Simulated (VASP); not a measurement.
# GaAs in VASP: a series of runs

Runs on GaAs. Level: LDA. Tasks: electric field gradients.

All numbers are computed with VASP 6.6.1; they aren't measurements. Logs are shortened: lines on timing, memory, paths and dates and some standing lists are left out, and cuts for length are marked.

**1. The cell of the first run**

Symmetry: F-43m, No. 216, cubic system. Conventional cell: a = 5.672 Å, b = 5.672 Å, c = 5.672 Å, α = 90.00°, β = 90.00°, γ = 90.00°. Ga (site symmetry -43m) has 4 As at 2.46 Å within 3.2 Å. Within 3.2 Å of As (site symmetry -43m) lie 4 Ga at 2.46 Å.

**2. Electric field gradients, LDA (volume scaled by 1.01)**

File INCAR:

```
SYSTEM = GaAs
PREC = Accurate
ENCUT = 520
EDIFF = 1E-8
ISMEAR = -1
SIGMA = 0.05
LREAL = .False.
LASPH = .True.
NELM = 100
ALGO = Normal
ISIF = 2
LWAVE = .False.
LCHARG = .False.
GGA = CA
LEFG = .True.
NBANDS = 16
```

File KPOINTS:

```
Automatic mesh
0
Gamma
  11 11 11
  0 0 0
```

File POSCAR:

```
GaAs
1.0
    0.0000000000      2.8362415972      2.8362415972
    2.8362415972      0.0000000000      2.8362415972
    2.8362415972      2.8362415972      0.0000000000
Ga As
1 1
Direct
    0.0000000000      0.0000000000      0.0000000000
    0.7500000000      0.7500000000      0.7500000000
```

Potentials or basis: VASP PAW LDA potentials, release 64 (Ga_d, As).

Launch:

```sh
> cat potpaw_LDA.64/Ga_d/POTCAR potpaw_LDA.64/As/POTCAR > POTCAR
> mpirun -np 1 vasp_std > vasp.out
```

OUTCAR:

```text
SYSTEM = GaAs
   PREC = Accurate
   ENCUT = 520
   EDIFF = 1E-8
   ISMEAR = -1
   LREAL = .False.
   LASPH = .True.
   NELM = 100
   ISIF = 2
   GGA = CA

 ion  position               nearest neighbor table
   1  0.000  0.000  0.000-   2 2.46   2 2.46   2 2.46   2 2.46
   2  0.750  0.750  0.750-   1 2.46   1 2.46   1 2.46   1 2.46

  LATTYP: Found a face centered cubic cell.
 ALAT       =     5.6724831944

  Lattice vectors:

 A1 = (   0.0000000000,   2.8362415972,   2.8362415972)
 A2 = (   2.8362415972,   0.0000000000,   2.8362415972)
 A3 = (   2.8362415972,   2.8362415972,   0.0000000000)

Analysis of symmetry for initial positions (statically):
=====================================================================
 Subroutine PRICEL returns:
 Original cell was already a primitive cell.

 Routine SETGRP: Setting up the symmetry group for a
 face centered cubic supercell.

 Subroutine GETGRP returns: Found 24 space group operations
 (whereof 24 operations were pure point group operations)
 out of a pool of 48 trial point group operations.

The static configuration has the point symmetry T_d .

Analysis of symmetry for dynamics (positions and initial velocities):
=====================================================================
 Subroutine PRICEL returns:
 Original cell was already a primitive cell.

 Routine SETGRP: Setting up the symmetry group for a
 face centered cubic supercell.

 Subroutine GETGRP returns: Found 24 space group operations
 (whereof 24 operations were pure point group operations)
 out of a pool of 48 trial point group operations.

The dynamic configuration has the point symmetry T_d .

 Subroutine INISYM returns: Found 24 space group operations
 (whereof 24 operations are pure point group operations),
 and found     1 'primitive' translations

----------------------------------------------------------------------------------------

                                     Primitive cell

  volume of cell :      45.6310

  direct lattice vectors                    reciprocal lattice vectors
     0.000000000  2.836241597  2.836241597    -0.176289636  0.176289636  0.176289636
     2.836241597  0.000000000  2.836241597     0.176289636 -0.176289636  0.176289636
     2.836241597  2.836241597  0.000000000     0.176289636  0.176289636 -0.176289636

  length of vectors
     4.011051333  4.011051333  4.011051333     0.305342607  0.305342607  0.305342607

  position of ions in fractional coordinates (direct lattice)
     0.000000000  0.000000000  0.000000000
     0.750000000  0.750000000  0.750000000

  ion indices of the primitive-cell ions
   primitive index   ion index
                 1           1
                 2           2

----------------------------------------------------------------------------------------

 KPOINTS: Automatic mesh

Automatic generation of k-mesh.
 Grid dimensions read from file:
 generate k-points for:   11   11   11

 Generating k-lattice:

  Cartesian coordinates                     Fractional coordinates (reciprocal lattice)
    -0.016026331  0.016026331  0.016026331     0.090909091  0.000000000  0.000000000
     0.016026331 -0.016026331  0.016026331     0.000000000  0.090909091  0.000000000
     0.016026331  0.016026331 -0.016026331     0.000000000  0.000000000  0.090909091

  Length of vectors
     0.027758419  0.027758419  0.027758419

  Shift w.r.t. Gamma in fractional coordinates (k-lattice)
     0.000000000  0.000000000  0.000000000

 Subroutine IBZKPT returns following result:
 ===========================================

 Found     56 irreducible k-points:

 Following reciprocal coordinates:
            Coordinates               Weight
  0.000000  0.000000  0.000000      1.000000
  0.090909  0.000000  0.000000      8.000000
  0.181818  0.000000  0.000000      8.000000
  0.272727  0.000000  0.000000      8.000000
  0.363636  0.000000  0.000000      8.000000
  0.454545  0.000000  0.000000      8.000000
[... 16 lines left out ...]
 -0.272727  0.181818  0.000000     24.000000
 -0.181818  0.181818  0.000000     12.000000
 [... further k-points ...]
   k-points           NKPTS =     56   k-points in BZ     NKDIM =     56   number of bands    NBANDS=     16
   number of dos      NEDOS =    301   number of ions     NIONS =      2
   total plane-waves  NPLWV =  27000
   dimension x,y,z NGX =    30 NGY =   30 NGZ =   30
   dimension x,y,z NGXF=    60 NGYF=   60 NGZF=   60
   ions per type =               1   1
   NGX,Y,Z   is equivalent  to a cutoff of  12.43, 12.43, 12.43 a.u.
   NGXF,Y,Z  is equivalent  to a cutoff of  24.87, 24.87, 24.87 a.u.
 SYSTEM =  GaAs
   PREC   = accura    normal or accurate (medium, high low for compatibility)
   ISTART =      0    job   : 0-new  1-cont  2-samecut
   ICHARG =      2    charge: 1-file 2-atom 10-const
   ISPIN  =      1    spin polarized calculation?
   LNONCOLLINEAR =      F non collinear calculations
   LSORBIT =      F    spin-orbit coupling
   LASPH  =      T    aspherical Exc in radial PAW
   ENCUT  =  520.0 eV  38.22 Ry    6.18 a.u.   7.46  7.46  7.46*2*pi/ulx,y,z
   NELM   =    100;   NELMIN=  2; NELMDL= -5     # of ELM steps
   EDIFF  = 0.1E-07   stopping-criterion for ELM
   LREAL  =      F    real-space projection
   EDIFFG = 0.1E-06   stopping-criterion for IOM
   NSW    =      0    number of steps for IOM
   IBRION =     -1    ionic relax: 0-MD 1-quasi-New 2-CG
   NFREE  =      0    steps in history (QN), initial steepest desc. (CG)
   ISIF   =      2    stress and relaxation
   ISYM   =      2    0-nonsym 1-usesym 2-fastsym
   POTIM  = 0.5000    time-step for ionic-motion
   TEBEG  =    0.0;   TEEND  =   0.0 temperature during run
   PSTRESS=    0.0 pullay stress
   NELECT =      18.0000    total number of electrons
   NUPDOWN=      -1.0000    fix difference up-down
   EMIN   =  10.00;   EMAX   =-10.00  energy-range for DOS
   EFERMI =   0.00;   METHOD = LEGACY
   ISMEAR =    -1;   SIGMA  =   0.05  broadening in eV -4-tet -1-fermi 0-gaus
   EFERMI_NEDOS =   21; number of points for ismear=-14 and -15
   IALGO  =     38    algorithm
   IMIX   =      4    mixing-type and parameters
     AMIX     =   0.40;   BMIX     =  1.00
     AMIX_MAG =   1.60;   BMIX_MAG =  1.00
  volume/ion in A,a.u.               =      22.82       153.97
  Fermi-wavevector in a.u.,A,eV,Ry     =   1.200639  2.268879 19.613261  1.441534
  Thomas-Fermi vector in A             =   2.336470
   LORBIT       =      0    0 simple, 1 ext, 2 COOP (PROOUT), +10 PAW based schemes
   GGA     = CA    functional components
   LHFCALC =     F    Hartree Fock is set to
   AEXX    =    0.0000 exact exchange contribution
   IVDW    =     0    specifies the selected vdW correction
   LEPSILON=     F    determine dielectric tensor
   LRPA    =     F    only Hartree local field effects (RPA)
 non-spin polarized calculation
  energy-cutoff  :      520.00
  volume of cell :       45.63
 maximum number of plane-waves:      1245
 NGX is ok and might be reduce to    30
   NGX = 15   NGY = 15   NGZ = 15

 number of electron      17.9999989 magnetization

 Free energy of the ion-electron system (eV)
  ---------------------------------------------------
  ext. energy  EPLUGINS =         0.00000000
  ---------------------------------------------------
  free energy    TOTEN  =        -9.63135206 eV

  energy without entropy =       -9.63125638  energy(sigma->0) =       -9.63130422

 E-fermi :   3.8779     XC(G=0):  -9.8687

 val. band max:        3.7054350725   @ k =   0.0000   0.0000   0.0000
 cond. band min:       3.9636681885   @ k =   0.0000   0.0000   0.0000
 fundamental gap:      0.2582331160
 Fermi energy:         3.8779419803

 k-point     1 :       0.0000    0.0000    0.0000
  band No.  band energies     occupation
      1     -11.2032      2.00000
      2     -11.2032      2.00000
      3     -11.2032      2.00000
      4     -11.1275      2.00000
      5     -11.1275      2.00000
      6      -8.9879      2.00000
[... 8 lines left out ...]
     15      13.8500      0.00000
     16      13.8500      0.00000

 k-point     2 :       0.0909    0.0000    0.0000
  band No.  band energies     occupation
      1     -11.2099      2.00000
      2     -11.2014      2.00000
      3     -11.2014      2.00000
      4     -11.1276      2.00000
      5     -11.1276      2.00000
      6      -8.8923      2.00000
[... 8 lines left out ...]
     15      13.2152      0.00000
     16      13.2152      0.00000
[... 387 lines left out ...]
      5     -11.1259      2.00000
      6      -7.5857      2.00000
[... 8 lines left out ...]
     15      13.9544      0.00000
     16      15.6625      0.00000

 k-point    24 :      -0.1818    0.1818    0.0000
  band No.  band energies     occupation
      1     -11.2540      2.00000
      2     -11.1890      2.00000
      3     -11.1865      2.00000
      4     -11.1304      2.00000
      5     -11.1255      2.00000
      6      -8.0460      2.00000
[... 8 lines left out ...]
     15      13.7536      0.00000
     16      14.4449      0.00000

 [... further k-points ...]
[... 5 lines left out ...]
  --------------------------------------------------------------------------------------
  -------------------------------------------------------------------------------------
  Total       -0.6382168     -0.6382168     -0.6382168     -0.0000000      0.0000000      0.0000000
  in kB      -22.4088301    -22.4088301    -22.4088301     -0.0000000      0.0000000      0.0000000
  external PRESSURE =     -22.4088301 kB  Pullay stress =       0.0000000 kB

 VOLUME and BASIS-vectors are now :
 -----------------------------------------------------------------------------
  energy-cutoff  :      520.00
  volume of cell :       45.63
      direct lattice vectors                 reciprocal lattice vectors
     0.000000000  2.836241597  2.836241597    -0.176289636  0.176289636  0.176289636
     2.836241597  0.000000000  2.836241597     0.176289636 -0.176289636  0.176289636
     2.836241597  2.836241597  0.000000000     0.176289636  0.176289636 -0.176289636

 POSITION                                       TOTAL-FORCE (eV/Angst)
 -----------------------------------------------------------------------------------
      0.00000      0.00000      0.00000        -0.000000     -0.000000     -0.000000
      4.25436      4.25436      4.25436         0.000000      0.000000      0.000000
 -----------------------------------------------------------------------------------
    total drift:                                0.000000      0.000000      0.000000

  FREE ENERGIE OF THE ION-ELECTRON SYSTEM (eV)
  ---------------------------------------------------
  free  energy   TOTEN  =        -9.6313520601 eV

  energy  without entropy=       -9.6312563765  energy(sigma->0) =       -9.63130422

 Electric field gradients (V/A^2)
---------------------------------------------------------------------
 ion       V_xx      V_yy      V_zz      V_xy      V_xz      V_yz
---------------------------------------------------------------------
   1      -0.000     0.000    -0.000    -0.003    -0.003    -0.003
   2       0.000     0.000     0.000     0.000     0.000     0.000
---------------------------------------------------------------------

 Electric field gradients after diagonalization (V/A^2)
 (convention: |V_zz| > |V_xx| > |V_yy|)
----------------------------------------------------------------------
 ion       V_xx      V_yy      V_zz     asymmetry (V_yy - V_xx)/ V_zz
----------------------------------------------------------------------
   1       0.003     0.003    -0.005       0.000
   2      -0.000    -0.000     0.000       0.000
----------------------------------------------------------------------

           NMR quadrupolar parameters

 Cq : quadrupolar parameter    Cq=e*Q*V_zz/h
 eta: asymmetry parameters     (V_yy - V_xx)/ V_zz
 Q  : nuclear electric quadrupole moment in mb (millibarn)
----------------------------------------------------------------------
 ion       Cq(MHz)       eta       Q (mb)
----------------------------------------------------------------------
   1      -0.000       0.000       1.000
   2       0.000       0.000       1.000
----------------------------------------------------------------------
```

Run time: 66 s. Hardware: 1 thread of AMD EPYC 7R13, shared host; peak memory 0.15 GiB.

Results:

```yaml
Free_energy: -9.6314 eV
Pressure: -2.2 GPa
Band_gap_on_the_k_mesh: 0.26 eV, direct
```

Levels at points of the mesh, in eV from the valence-band top:
```csv
k point,band 6,band 7,band 8,band 9,band 10,band 11,band 12,band 13
"(0.00, 0.00, 0.00)",-12.69,0.00,0.00,0.00,0.26,3.67,3.67,3.67
```

Caveat: without QUAD_EFG the Cq values of the log hold for a quadrupole moment of 1 mb, not for the nuclei.

(Part 1 of 2 ends here.)
